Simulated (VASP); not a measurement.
# TiCo (Pm-3m) in VASP: single point with PBE

Aim: the single point of TiCo with PBE.

All numbers are computed with VASP 6.6.1; they aren't measurements. Logs are shortened: lines on timing, memory, paths and dates and some standing lists are left out, and cuts for length are marked.

## 1. The cell of the first run

Symmetry: Pm-3m, No. 221, cubic system. The conventional cell has a = 2.990 Å, b = 2.990 Å, c = 2.990 Å, α = 90.00°, β = 90.00°, γ = 90.00°. Within 3.4 Å of Ti (site symmetry m-3m) lie 8 Co at 2.59 Å and 6 Ti at 2.99 Å. Within 3.4 Å of Co (site symmetry m-3m) lie 8 Ti at 2.59 Å and 6 Co at 2.99 Å.

## 2. Single point, PBE, collinear spin, ferromagnetic start

INCAR reads:

```
PREC = Accurate
ENCUT = 600
EDIFF = 1E-6
ISMEAR = 0
SIGMA = 0.1
LREAL = F
LASPH = T
NELM = 200
ALGO = Normal
ISIF = 2
LWAVE = F
LCHARG = F
ISPIN = 2
MAGMOM = 0 3
LORBIT = 11
LMAXMIX = 4
GGA = PE
NBANDS = 22
GGA_COMPAT = F
```

KPOINTS reads:

```
regular mesh
0
Gamma
  6 6 6
```

POSCAR reads:

```
TiCo
1.0
    2.9903473387      0.0000000000      0.0000000000
    0.0000000000      2.9903473387      0.0000000000
    0.0000000000      0.0000000000      2.9903473387
Ti Co
1 1
Direct
    0.5000000000      0.5000000000      0.5000000000
    0.0000000000      0.0000000000      0.0000000000
```

Potentials or basis: VASP PAW PBE potentials, release 64 (Ti_sv, Co).

The run is started by

```console
> cat potpaw_PBE.64/Ti_sv/POTCAR potpaw_PBE.64/Co/POTCAR > POTCAR
> mpirun -np 1 vasp_std > vasp.out
```

OUTCAR:

```text
PREC = Accurate
   ENCUT = 600
   EDIFF = 1E-6
   ISMEAR = 0
   LREAL = F
   LASPH = T
   NELM = 200
   ISIF = 2
   ISPIN = 2
   LORBIT = 11
   GGA = PE

 ion  position               nearest neighbor table
   1  0.500  0.500  0.500-   2 2.59   2 2.59   2 2.59   2 2.59   2 2.59   2 2.59   2 2.59   2 2.59

   2  0.000  0.000  0.000-   1 2.59   1 2.59   1 2.59   1 2.59   1 2.59   1 2.59   1 2.59   1 2.59

  LATTYP: Found a simple cubic cell.
 ALAT       =     2.9903473387

  Lattice vectors:

 A1 = (   2.9903473387,   0.0000000000,   0.0000000000)
 A2 = (   0.0000000000,   2.9903473387,   0.0000000000)
 A3 = (   0.0000000000,   0.0000000000,   2.9903473387)

Analysis of symmetry for initial positions (statically):
=====================================================================
 Subroutine PRICEL returns:
 Original cell was already a primitive cell.

 Routine SETGRP: Setting up the symmetry group for a
 simple cubic supercell.

 Subroutine GETGRP returns: Found 48 space group operations
 (whereof 48 operations were pure point group operations)
 out of a pool of 48 trial point group operations.

The static configuration has the point symmetry O_h .

Analysis of symmetry for dynamics (positions and initial velocities):
=====================================================================
 Subroutine PRICEL returns:
 Original cell was already a primitive cell.

 Routine SETGRP: Setting up the symmetry group for a
 simple cubic supercell.

 Subroutine GETGRP returns: Found 48 space group operations
 (whereof 48 operations were pure point group operations)
 out of a pool of 48 trial point group operations.

The dynamic configuration has the point symmetry O_h .

Analysis of structural, dynamic, and magnetic symmetry:
=====================================================================
 Subroutine PRICEL returns:
 Original cell was already a primitive cell.

 Routine SETGRP: Setting up the symmetry group for a
 simple cubic supercell.

 Subroutine GETGRP returns: Found 48 space group operations
 (whereof 48 operations were pure point group operations)
 out of a pool of 48 trial point group operations.

The overall configuration has the point symmetry O_h .

 Subroutine INISYM returns: Found 48 space group operations
 (whereof 48 operations are pure point group operations),
 and found     1 'primitive' translations

----------------------------------------------------------------------------------------

                                     Primitive cell

  volume of cell :      26.7402

  direct lattice vectors                    reciprocal lattice vectors
     2.990347339  0.000000000  0.000000000     0.334409313  0.000000000  0.000000000
     0.000000000  2.990347339  0.000000000     0.000000000  0.334409313  0.000000000
     0.000000000  0.000000000  2.990347339     0.000000000  0.000000000  0.334409313

  length of vectors
     2.990347339  2.990347339  2.990347339     0.334409313  0.334409313  0.334409313

  position of ions in fractional coordinates (direct lattice)
     0.500000000  0.500000000  0.500000000
     0.000000000  0.000000000  0.000000000

  ion indices of the primitive-cell ions
   primitive index   ion index
                 1           1
                 2           2

----------------------------------------------------------------------------------------

 KPOINTS: regular mesh

Automatic generation of k-mesh.
 Grid dimensions read from file:
 generate k-points for:    6    6    6

 Generating k-lattice:

  Cartesian coordinates                     Fractional coordinates (reciprocal lattice)
     0.055734886  0.000000000  0.000000000     0.166666667  0.000000000  0.000000000
     0.000000000  0.055734886  0.000000000     0.000000000  0.166666667  0.000000000
     0.000000000  0.000000000  0.055734886     0.000000000  0.000000000  0.166666667

  Length of vectors
     0.055734886  0.055734886  0.055734886

  Shift w.r.t. Gamma in fractional coordinates (k-lattice)
     0.000000000  0.000000000  0.000000000

 Subroutine IBZKPT returns following result:
 ===========================================

 Found     20 irreducible k-points:

 Following reciprocal coordinates:
            Coordinates               Weight
  0.000000  0.000000  0.000000      1.000000
  0.166667  0.000000  0.000000      6.000000
  0.333333  0.000000  0.000000      6.000000
  0.500000  0.000000  0.000000      3.000000
  0.166667  0.166667  0.000000     12.000000
  0.333333  0.166667  0.000000     24.000000
[... 12 lines left out ...]
  0.500000  0.500000  0.333333      6.000000
  0.500000  0.500000  0.500000      1.000000
   k-points           NKPTS =     20   k-points in BZ     NKDIM =     20   number of bands    NBANDS=     22
   number of dos      NEDOS =    301   number of ions     NIONS =      2
   total plane-waves  NPLWV =  13824
   dimension x,y,z NGX =    24 NGY =   24 NGZ =   24
   dimension x,y,z NGXF=    48 NGYF=   48 NGZF=   48
   ions per type =               1   1
   NGX,Y,Z   is equivalent  to a cutoff of  13.34, 13.34, 13.34 a.u.
   NGXF,Y,Z  is equivalent  to a cutoff of  26.69, 26.69, 26.69 a.u.
 SYSTEM =  unknown system
   PREC   = accura    normal or accurate (medium, high low for compatibility)
   ISTART =      0    job   : 0-new  1-cont  2-samecut
   ICHARG =      2    charge: 1-file 2-atom 10-const
   ISPIN  =      2    spin polarized calculation?
   LNONCOLLINEAR =      F non collinear calculations
   LSORBIT =      F    spin-orbit coupling
   LASPH  =      T    aspherical Exc in radial PAW
   ENCUT  =  600.0 eV  44.10 Ry    6.64 a.u.   5.97  5.97  5.97*2*pi/ulx,y,z
   NELM   =    200;   NELMIN=  2; NELMDL= -5     # of ELM steps
   EDIFF  = 0.1E-05   stopping-criterion for ELM
   LREAL  =      F    real-space projection
   EDIFFG = 0.1E-04   stopping-criterion for IOM
   NSW    =      0    number of steps for IOM
   IBRION =     -1    ionic relax: 0-MD 1-quasi-New 2-CG
   NFREE  =      0    steps in history (QN), initial steepest desc. (CG)
   ISIF   =      2    stress and relaxation
   ISYM   =      2    0-nonsym 1-usesym 2-fastsym
   POTIM  = 0.5000    time-step for ionic-motion
   TEBEG  =    0.0;   TEEND  =   0.0 temperature during run
   PSTRESS=    0.0 pullay stress
   NELECT =      21.0000    total number of electrons
   NUPDOWN=      -1.0000    fix difference up-down
   EMIN   =  10.00;   EMAX   =-10.00  energy-range for DOS
   EFERMI =   0.00;   METHOD = LEGACY
   ISMEAR =     0;   SIGMA  =   0.10  broadening in eV -4-tet -1-fermi 0-gaus
   EFERMI_NEDOS =   21; number of points for ismear=-14 and -15
   IALGO  =     38    algorithm
   IMIX   =      4    mixing-type and parameters
     AMIX     =   0.40;   BMIX     =  1.00
     AMIX_MAG =   1.60;   BMIX_MAG =  1.00
  volume/ion in A,a.u.               =      13.37        90.23
  Fermi-wavevector in a.u.,A,eV,Ry     =   1.510403  2.854249 31.039222  2.281318
  Thomas-Fermi vector in A             =   2.620598
   LORBIT       =     11    0 simple, 1 ext, 2 COOP (PROOUT), +10 PAW based schemes
   GGA     = PE    functional components
   LHFCALC =     F    Hartree Fock is set to
   AEXX    =    0.0000 exact exchange contribution
   IVDW    =     0    specifies the selected vdW correction
   LEPSILON=     F    determine dielectric tensor
   LRPA    =     F    only Hartree local field effects (RPA)
 spin polarized calculation
 Gauss-broadening in eV      SIGMA  =   0.10
  energy-cutoff  :      600.00
  volume of cell :       26.74
 maximum number of plane-waves:       922
 NGX is ok and might be reduce to    24

 number of electron      20.9999983 magnetization       0.3721224

 Free energy of the ion-electron system (eV)
  ---------------------------------------------------
  ext. energy  EPLUGINS =         0.00000000
  ---------------------------------------------------
  free energy    TOTEN  =       -15.66818833 eV

  energy without entropy =      -15.65684466  energy(sigma->0) =      -15.66251649

 E-fermi :   9.8745     XC(G=0): -12.5520

 val. band max:        9.8713283384   @ k =   0.5000   0.3333   0.1667
 cond. band min:       9.9526131545   @ k =   0.5000   0.1667   0.0000
 fundamental gap:      0.0812848160
 Fermi energy:         9.8745212415

 spin component 1

 k-point     1 :       0.0000    0.0000    0.0000
  band No.  band energies     occupation
      1     -47.3314      1.00000
      2     -23.4227      1.00000
      3     -23.4227      1.00000
      4     -23.4227      1.00000
      5       2.2288      1.00000
      6       5.9465      1.00000
[... 14 lines left out ...]
     21      29.1680      0.00000
     22      30.7755      0.00000
[... 451 lines left out ...]
 k-point    20 :       0.5000    0.5000    0.5000
  band No.  band energies     occupation
      1     -47.2439      1.00000
      2     -23.6418      1.00000
      3     -23.6418      1.00000
      4     -23.6418      1.00000
      5       7.2781      1.00000
      6       7.2781      1.00000
[... 14 lines left out ...]
     21      19.5718      0.00000
     22      23.4976      0.00000
 Fermi energy:         9.8745212415

 spin component 2

 k-point     1 :       0.0000    0.0000    0.0000
  band No.  band energies     occupation
      1     -47.4088      1.00000
      2     -23.5008      1.00000
      3     -23.5008      1.00000
      4     -23.5008      1.00000
      5       2.1853      1.00000
      6       6.2639      1.00000
[... 14 lines left out ...]
     21      29.2032      0.00000
     22      30.6662      0.00000
[... 452 lines left out ...]
  band No.  band energies     occupation
      1     -47.3208      1.00000
      2     -23.7218      1.00000
      3     -23.7218      1.00000
      4     -23.7218      1.00000
      5       7.5378      1.00000
      6       7.5378      1.00000
[... 14 lines left out ...]
     21      19.5721      0.00000
     22      23.3949      0.00000

------------------------ aborting loop because EDIFF is reached ----------------------------------------

  FORCE on cell =-STRESS in cart. coord.  units (eV):
  Direction    XX          YY          ZZ          XY          YZ          ZX
  --------------------------------------------------------------------------------------
  -------------------------------------------------------------------------------------
  Total       -0.5100152     -0.5100152     -0.5100152      0.0000000      0.0000000     -0.0000000
  in kB      -30.5582719    -30.5582719    -30.5582719      0.0000000      0.0000000     -0.0000000
  external PRESSURE =     -30.5582719 kB  Pullay stress =       0.0000000 kB

 VOLUME and BASIS-vectors are now :
 -----------------------------------------------------------------------------
  energy-cutoff  :      600.00
  volume of cell :       26.74
      direct lattice vectors                 reciprocal lattice vectors
     2.990347339  0.000000000  0.000000000     0.334409313  0.000000000  0.000000000
     0.000000000  2.990347339  0.000000000     0.000000000  0.334409313  0.000000000
     0.000000000  0.000000000  2.990347339     0.000000000  0.000000000  0.334409313

 POSITION                                       TOTAL-FORCE (eV/Angst)
 -----------------------------------------------------------------------------------
      1.49517      1.49517      1.49517         0.000000      0.000000      0.000000
      0.00000      0.00000      0.00000         0.000000      0.000000      0.000000
 -----------------------------------------------------------------------------------
    total drift:                                0.000000      0.000000     -0.000000

  FREE ENERGIE OF THE ION-ELECTRON SYSTEM (eV)
  ---------------------------------------------------
  free  energy   TOTEN  =       -15.6681883295 eV

  energy  without entropy=      -15.6568446586  energy(sigma->0) =      -15.66251649

 total charge

# of ion       s       p       d       tot
------------------------------------------
    1        2.245   6.180   1.846  10.271
    2        0.518   0.448   7.329   8.294
--------------------------------------------------
tot          2.763   6.627   9.175  18.565

 magnetization (x)

# of ion       s       p       d       tot
------------------------------------------
    1       -0.004  -0.010  -0.080  -0.094
    2        0.017  -0.010   0.510   0.517
--------------------------------------------------
tot          0.014  -0.020   0.429   0.423
```

It took 21 s on 1 thread of Intel Xeon 8481C, shared host; peak memory 0.16 GiB.

What came out:

| Item | Value |
| --- | --- |
| Free energy | -15.6682 eV |
| Pressure | -3.1 GPa |
| Net moment | 0.37 μB per cell |
| Site moments | Ti -0.09; Co +0.52 μB |
| Valence electrons inside the program's atomic spheres | Ti 10.27; Co 8.29 |

Caveat: the cell stands under tension.
